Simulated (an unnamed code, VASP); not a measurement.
## Two plane-wave programs on Zn3O

```xyz
4
Lattice="3.7353 0.0000 0.0000 -1.8677 3.2349 0.0000 0.0000 0.0000 5.0625" Properties=species:S:1:pos:R:3 pbc="T T T"
Zn    2.3032    0.0000    2.5312
Zn   -1.1516    1.9947    2.5312
Zn    0.7161    1.2402    2.5312
O     0.0000    0.0000    2.5312
```

Alike in both runs: task relaxation of cell and atoms; functional PBE; k mesh 6 × 6 × 4; occupations gaussian, width 0.2 eV; no spin polarisation.

|  | VASP | unnamed code |
| --- | --- | --- |
| version | VASP 6.6.1 | unnamed code |
| potentials or method | VASP PAW PBE potentials, release 64 (Zn, O) | scalar-relativistic, plane waves, PAW |
| plane-wave cutoff (eV) | 800 | 420 |
| valence electrons in the cell | 42 | 42 |

|  | VASP | unnamed code | unnamed code less VASP |
| --- | --- | --- | --- |
| gap on the k mesh at the Fermi level, each at its own relaxed structure (eV) | none | none | - |
| relaxed volume (Å³/atom) | 26.38 | 18.00 | -8.380 |
| relaxed length of the cell vector where the two differ most in proportion (Å) | 4.982 | 3.409 | -1.5720 |

A gap of «none» marks a metal or a gap that the smearing closes. One of these differences is far larger than is usual between the two programs; its cause wasn't traced.

Noted on VASP's run: the volume moved by over 15 %.

Run times:

- unnamed code: 130 s of wall time on 1 thread of an Intel Xeon at 2.5 GHz (Skylake/Cascade Lake), started by `dft run input.yaml --threads 1 --pin off --max-ram 2560MiB --backend cpu --events-out ev --progress --plain --runs-dir out`.

Each run was timed once on a shared host, so it is rough. The unnamed code's time covers its whole relaxation, of 17 steps. The unnamed code was a development build.
